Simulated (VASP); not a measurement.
# CoO (F-43m) in VASP: notebook

The runs below take CoO through single point, relaxation of cell and atoms, with PBE, PBEsol-based global hybrid with 25 % exact exchange.

All numbers are computed with VASP 6.6.1; they aren't measurements. Logs are shortened: lines on timing, memory, paths and dates and some standing lists are left out, and cuts for length are marked.

## Step 1: The cell of the first run

It takes space group F-43m (No. 216, cubic). The conventional cell has a = 4.779 Å, b = 4.779 Å, c = 4.779 Å, α = 90.00°, β = 90.00°, γ = 90.00°. Within 2.7 Å of Co (site symmetry -43m) lie 4 O at 2.07 Å. O (site symmetry -43m) has 4 Co at 2.07 Å within 2.7 Å.

## Step 2: Single point, PBE, collinear spin, ferromagnetic start (13.65 Å³/atom)

INCAR

```
ALGO = Normal
EDIFF = 1E-6
ENCUT = 520
GGA = PE
ISIF = 2
ISMEAR = -1
ISPIN = 2
LASPH = True
LCHARG = False
LMAXMIX = 4
LORBIT = 11
LREAL = False
LWAVE = False
MAGMOM = 3 0
NBANDS = 18
NELM = 150
PREC = Accurate
SIGMA = 0.05
```

KPOINTS

```
k-points
0
Gamma
  10 10 10
```

POSCAR

```
CoO
1.0
    0.0000000000      2.3896072712      2.3896072712
    2.3896072712      0.0000000000      2.3896072712
    2.3896072712      2.3896072712      0.0000000000
Co O
1 1
Direct
    0.0000000000      0.0000000000      0.0000000000
    0.2500000000      0.2500000000      0.2500000000
```

Potentials or basis: VASP PAW PBE potentials, release 64 (Co, O).

Run with:

```
cat potpaw_PBE.64/Co/POTCAR potpaw_PBE.64/O/POTCAR > POTCAR
mpirun -np 1 vasp_std > vasp.out
```

OUTCAR:

```text
EDIFF = 1E-6
   ENCUT = 520
   GGA = PE
   ISIF = 2
   ISMEAR = -1
   ISPIN = 2
   LASPH = True
   LORBIT = 11
   LREAL = False
   NELM = 150
   PREC = Accurate

 ion  position               nearest neighbor table
   1  0.000  0.000  0.000-   2 2.07   2 2.07   2 2.07   2 2.07
   2  0.250  0.250  0.250-   1 2.07   1 2.07   1 2.07   1 2.07

  LATTYP: Found a face centered cubic cell.
 ALAT       =     4.7792145424

  Lattice vectors:

 A1 = (   0.0000000000,   2.3896072712,   2.3896072712)
 A2 = (   2.3896072712,   0.0000000000,   2.3896072712)
 A3 = (   2.3896072712,   2.3896072712,   0.0000000000)

Analysis of symmetry for initial positions (statically):
=====================================================================
 Subroutine PRICEL returns:
 Original cell was already a primitive cell.

 Routine SETGRP: Setting up the symmetry group for a
 face centered cubic supercell.

 Subroutine GETGRP returns: Found 24 space group operations
 (whereof 24 operations were pure point group operations)
 out of a pool of 48 trial point group operations.

The static configuration has the point symmetry T_d .

Analysis of symmetry for dynamics (positions and initial velocities):
=====================================================================
 Subroutine PRICEL returns:
 Original cell was already a primitive cell.

 Routine SETGRP: Setting up the symmetry group for a
 face centered cubic supercell.

 Subroutine GETGRP returns: Found 24 space group operations
 (whereof 24 operations were pure point group operations)
 out of a pool of 48 trial point group operations.

The dynamic configuration has the point symmetry T_d .

Analysis of structural, dynamic, and magnetic symmetry:
=====================================================================
 Subroutine PRICEL returns:
 Original cell was already a primitive cell.

 Routine SETGRP: Setting up the symmetry group for a
 face centered cubic supercell.

 Subroutine GETGRP returns: Found 24 space group operations
 (whereof 24 operations were pure point group operations)
 out of a pool of 48 trial point group operations.

The overall configuration has the point symmetry T_d .

 Subroutine INISYM returns: Found 24 space group operations
 (whereof 24 operations are pure point group operations),
 and found     1 'primitive' translations

----------------------------------------------------------------------------------------
[... 113 lines left out ...]
     AMIX_MAG =   1.60;   BMIX_MAG =  1.00
  volume/ion in A,a.u.               =      13.65        92.08
  Fermi-wavevector in a.u.,A,eV,Ry     =   1.341020  2.534161 24.467843  1.798336
  Thomas-Fermi vector in A             =   2.469287
   LORBIT       =     11    0 simple, 1 ext, 2 COOP (PROOUT), +10 PAW based schemes
   GGA     = PE    functional components
   LHFCALC =     F    Hartree Fock is set to
   AEXX    =    0.0000 exact exchange contribution
   IVDW    =     0    specifies the selected vdW correction
   LEPSILON=     F    determine dielectric tensor
   LRPA    =     F    only Hartree local field effects (RPA)
 spin polarized calculation
  energy-cutoff  :      520.00
  volume of cell :       27.29
 maximum number of plane-waves:       754
 NGX is ok and might be reduce to    28
   NGX = 13   NGY = 13   NGZ = 13

 number of electron      14.9999999 magnetization       2.9978442

 Free energy of the ion-electron system (eV)
  ---------------------------------------------------
  ext. energy  EPLUGINS =         0.00000000
  ---------------------------------------------------
  free energy    TOTEN  =       -13.11577438 eV

  energy without entropy =      -13.10498444  energy(sigma->0) =      -13.11037941

 E-fermi :   4.0564     XC(G=0): -10.2564

 val. band max:        4.0325305121   @ k =  -0.4000   0.5000   0.1000
 cond. band min:       4.0900716136   @ k =   0.5000   0.5000   0.0000
 fundamental gap:      0.0575411015
 Fermi energy:         4.0563992664

 spin component 1

 k-point     1 :       0.0000    0.0000    0.0000
  band No.  band energies     occupation
      1     -14.6310      1.00000
      2      -1.0894      1.00000
      3      -1.0894      1.00000
      4      -1.0894      1.00000
      5       1.9686      1.00000
      6       1.9687      1.00000
[... 493 lines left out ...]
     17      28.3923      0.00000
     18      30.0446      0.00000

 [... further k-points ...]

 spin component 2

 k-point     1 :       0.0000    0.0000    0.0000
  band No.  band energies     occupation
      1     -14.0716      1.00000
      2       0.2908      1.00000
      3       0.2909      1.00000
      4       0.2910      1.00000
      5       3.6732      0.99953
      6       3.6736      0.99953
[... 493 lines left out ...]
     17      28.9171      0.00000
     18      30.5475      0.00000

 [... further k-points ...]

------------------------ aborting loop because EDIFF is reached ----------------------------------------

  FORCE on cell =-STRESS in cart. coord.  units (eV):
  Direction    XX          YY          ZZ          XY          YZ          ZX
  --------------------------------------------------------------------------------------
  -------------------------------------------------------------------------------------
  Total       -2.7633999     -2.7633999     -2.7633999      0.0000000      0.0000000      0.0000000
  in kB     -162.2350656   -162.2350656   -162.2350656      0.0000000      0.0000000      0.0000000
  external PRESSURE =    -162.2350656 kB  Pullay stress =       0.0000000 kB

 VOLUME and BASIS-vectors are now :
 -----------------------------------------------------------------------------
  energy-cutoff  :      520.00
  volume of cell :       27.29
      direct lattice vectors                 reciprocal lattice vectors
     0.000000000  2.389607271  2.389607271    -0.209239403  0.209239403  0.209239403
     2.389607271  0.000000000  2.389607271     0.209239403 -0.209239403  0.209239403
     2.389607271  2.389607271  0.000000000     0.209239403  0.209239403 -0.209239403

 POSITION                                       TOTAL-FORCE (eV/Angst)
 -----------------------------------------------------------------------------------
      0.00000      0.00000      0.00000        -0.000000     -0.000000     -0.000000
      1.19480      1.19480      1.19480         0.000000      0.000000      0.000000
 -----------------------------------------------------------------------------------
    total drift:                                0.000000      0.000000      0.000000

  FREE ENERGIE OF THE ION-ELECTRON SYSTEM (eV)
  ---------------------------------------------------
  free  energy   TOTEN  =       -13.1157743758 eV

  energy  without entropy=      -13.1049844371  energy(sigma->0) =      -13.11037941

 total charge

# of ion       s       p       d       tot
------------------------------------------
    1        0.296   0.321   7.099   7.716
    2        1.551   3.370   0.000   4.921
--------------------------------------------------
tot          1.847   3.691   7.099  12.637

 magnetization (x)

# of ion       s       p       d       tot
------------------------------------------
    1        0.020   0.039   2.507   2.566
    2        0.019   0.296   0.000   0.315
--------------------------------------------------
tot          0.039   0.335   2.507   2.881
```

Wall time 30 s (1 thread of Intel Xeon 6975P-C (Granite Rapids), shared host); peak memory 0.19 GiB.

Results:

```
Free energy                                           : -13.1158 eV
Pressure                                              : -16.2 GPa
Net moment                                            : 3.00 μB per cell
Site moments                                          : Co +2.57; O +0.32 μB
Valence electrons inside the program's atomic spheres : Co 7.72; O 4.92
```

Levels at points of the mesh, in eV from the Fermi level:
Spin up:
```
           k point  band 7  band 8  band 9  band 10  band 11  band 12
(0.00, 0.00, 0.00)   -0.10   -0.10   -0.10    -0.04    12.93    12.93
(0.50, 0.00, 0.00)   -2.11   -0.74   -0.74     4.98     6.37    12.48
(0.50, 0.50, 0.00)   -1.86   -1.86   -1.53     4.79     8.36    10.44
```
Spin down:
```tsv
k point	band 3	band 4	band 5	band 6	band 7	band 8	band 9	band 10
(0.00, 0.00, 0.00)	-3.77	-3.77	-0.38	-0.38	0.55	2.37	2.37	2.37
(0.50, 0.00, 0.00)	-3.63	-3.63	-0.18	-0.18	0.50	1.68	1.68	5.54
(0.50, 0.50, 0.00)	-3.45	-3.45	-0.17	-0.12	0.03	1.08	1.08	5.76
```

Caveat: the cell stands under tension; a cell with one magnetic atom can't hold antiferromagnetic order, which such compounds often take; semilocal functionals often make such compounds metallic where correlation or magnetic order opens a gap, which also shifts bond lengths.

## Step 3: Relaxation of cell and atoms, PBEsol-based global hybrid with 25 % exact exchange, collinear spin, ferromagnetic start

This run uses another cell than the first one, of 12.87 Å³/atom.

POSCAR

```
CoO
1.0
    0.0000000000      2.3436418400      2.3436418400
    2.3436418400      0.0000000000      2.3436418400
    2.3436418400      2.3436418400      0.0000000000
Co O
1 1
Direct
    0.0000000000      0.0000000000      0.0000000000
    0.2500000000      0.2500000000      0.2500000000
```

INCAR.step1

```
SYSTEM = CoO
ALGO = Normal
EDIFF = 1E-5
ENCUT = 600
GGA = PE
ISMEAR = -1
ISPIN = 2
LASPH = .TRUE.
LCHARG = .FALSE.
LMAXMIX = 4
LORBIT = 11
LREAL = .FALSE.
LWAVE = .TRUE.
MAGMOM = 2 0
NBANDS = 18
NELM = 150
PREC = Accurate
SIGMA = 0.05
```

INCAR.step2

```
SYSTEM = CoO
AEXX = 0.25
ALGO = Normal
EDIFF = 1E-7
EDIFFG = -0.01
ENCUT = 600
GGA = PS
IBRION = 2
ISIF = 3
ISMEAR = -1
ISPIN = 2
ISTART = 1
LASPH = .TRUE.
LCHARG = .FALSE.
LHFCALC = .TRUE.
LMAXMIX = 4
LORBIT = 11
LREAL = .FALSE.
LWAVE = .FALSE.
MAGMOM = 2 0
NELM = 150
NSW = 60
PREC = Accurate
PRECFOCK = Normal
SIGMA = 0.05
```

KPOINTS

```
k-points
0
G
  5 5 5
  0 0 0
```

Potentials or basis: VASP PAW PBE potentials, release 64 (Co, O).

Run with:

```
cat potpaw_PBE.64/Co/POTCAR potpaw_PBE.64/O/POTCAR > POTCAR
cp INCAR.step1 INCAR
mpirun -np 1 vasp_std > vasp.out
cp INCAR.step2 INCAR
mpirun -np 1 vasp_std > vasp.out
```

It took 1.9 h on 1 thread of Oxide Virtual Turin-like, shared host; peak memory 0.16 GiB.

It converged, with:

```yaml
Free_energy: -21.1995 eV
Relaxed_volume: 11.63 Å³/atom
Relaxed_cell: a = 3.204 Å, b = 3.204 Å, c = 3.204 Å, α = 60.00°, β = 60.00°, γ = 60.00°
Space_group_after_relaxing_to_0.1_Å: F-43m (No. 216)
Energy_gained_by_relaxing: 55.3 meV/atom
Ionic_steps: 3
Pressure_after_relaxing: 0.0 GPa
Band_gap_on_the_k_mesh: 2.47 eV
Net_moment: 3.00 μB per cell
Site_moments: Co +2.67; O +0.20 μB
Valence_electrons_inside_the_program's_atomic_spheres: Co 7.94; O 5.05
```

Step by step:
```csv
step,energy change (eV),largest force (eV/Å),pressure (GPa),volume (Å³)
1,0.0000,0.0000,-12.99,25.75
2,-0.0758,0.0000,9.64,22.05
3,-0.1106,0.0000,-0.05,23.27
```

Final structure:
```xyz
2
Lattice="0.0000 2.2658 2.2658 2.2658 0.0000 2.2658 2.2658 2.2658 0.0000" Properties=species:S:1:pos:R:3 pbc="T T T"
Co    0.0000    0.0000    0.0000
O     1.1329    1.1329    1.1329
```

Levels at points of the mesh, in eV from the valence-band top:
Spin up:
```
           k point  band 7  band 8  band 9  band 10  band 11  band 12
(0.00, 0.00, 0.00)    0.00    0.00    0.00     2.47    16.84    16.84
```
Spin down:
```tsv
k point	band 3	band 4	band 5	band 6	band 7	band 8	band 9	band 10
(0.00, 0.00, 0.00)	-4.10	-4.10	-1.32	-1.31	3.24	7.14	7.14	7.14
```

Caveat: the k points lie up to 0.48 Å⁻¹ apart in the final cell; the PAW data sets were made with another functional, which shifts forces and pressure a little; a cell with one magnetic atom can't hold antiferromagnetic order, which such compounds often take.
